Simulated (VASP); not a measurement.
Here is a VASP 6.6.1 calculation.

The input INCAR:

```
SYSTEM = Li
PREC = Accurate ; ENCUT = 750
EDIFF = 1E-7 ; ISMEAR = 1
SIGMA = 0.02 ; LREAL = .False.
LASPH = .True. ; NELM = 120
ALGO = Normal ; ISIF = 8
LWAVE = .False. ; LCHARG = .False.
GGA = PE ; IBRION = 2
NSW = 60 ; EDIFFG = -0.02
GGA_COMPAT = .False. ; NELMIN = 4
```

Contents of KPOINTS:

```
Automatic mesh
0
Gamma
  8 8 8
  0 0 0
```

File POSCAR:

```
Li
1.0
   -1.7546500000      1.7546500000      1.7546500000
    1.7546500000     -1.7546500000      1.7546500000
    1.7546500000      1.7546500000     -1.7546500000
Li
1
Direct
    0.0000000000      0.0000000000      0.0000000000
```

Potentials or basis: VASP PAW PBE potentials, release 64 (Li_sv).

Command:

```bash
$ cat potpaw_PBE.64/Li_sv/POTCAR > POTCAR
$ mpirun -np 1 vasp_std > vasp.out
```

**Question.** Predict the relaxed cell.

**Answer.** a = 2.979 Å, b = 2.979 Å, c = 2.979 Å, α = 109.47°, β = 109.47°, γ = 109.47°.

**Question.** What does it give for the relaxed volume?

**Answer.** 20.36 Å³/atom.

Step by step:
| step | energy change (eV) | largest force (eV/Å) | pressure (GPa) | volume (Å³) |
| --- | --- | --- | --- | --- |
| 1 | 0.0000 | 0.0000 | -0.87 | 21.61 |
| 2 | -0.0017 | 0.0000 | -0.66 | 21.25 |
| 3 | -0.0039 | 0.0000 | -0.09 | 20.36 |

Cost: the PBE cell relaxation behind this took 13 s (wall time) on one MPI rank of Intel Xeon 8481C. The host was shared with other jobs.
